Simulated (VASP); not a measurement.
Write the native input for VASP 6.6.1 that does the following.

- Task: relaxation of the atoms
- Functional: LDA
- Potentials or basis: VASP PAW LDA potentials, release 64 (N)
- Cutoff: 520 eV
- k mesh: 1 × 1 × 1
- Occupations: gaussian, width 0.01 eV
- Spin: no spin polarisation
- Dipole correction: no
- Further INCAR settings: ALGO = Normal; EDIFF = 1e-07; NELMDL = -8; IBRION = 2; EDIFFG = -0.005; NSW = 80

The structure of N2 lies in POSCAR:

```
N
1.0
   11.0000000000      0.0000000000      0.0000000000
    0.0000000000     11.0000000000      0.0000000000
    0.0000000000      0.0000000000     11.0000000000
N
2
Direct
    0.5000000000      0.5000000000      0.5500000000
    0.5000000000      0.5000000000      0.4500000000
```

One way to write it, as run:

INCAR

```
PREC = Accurate ; ENCUT = 520
EDIFF = 1E-7 ; ISMEAR = 0
SIGMA = 0.01 ; LREAL = F
LASPH = T ; NELM = 120
ALGO = Normal ; ISIF = 2
LWAVE = F ; LCHARG = F
IBRION = 2 ; NSW = 80
EDIFFG = -0.005 ; GGA_COMPAT = F
NELMIN = 4 ; NELMDL = -8
```

KPOINTS

```
regular mesh
0
Gamma
  1 1 1
```

Potentials or basis: VASP PAW LDA potentials, release 64 (N).

Command:

```bash
$ cat potpaw_LDA.64/N/POTCAR > POTCAR
$ mpirun -np 1 vasp_gam > vasp.out
```

Results of the run:

```yaml
Energy_gained_by_relaxing: 0.3 meV/atom
Ionic_steps: 3
Gap_between_the_frontier_levels: 8.09 eV
```

Caveat: the standard files for N, O and F lose accuracy on very short bonds.

It took 75 s on 1 thread of Intel Xeon 8481C (shared host), peak memory 0.61 GiB.
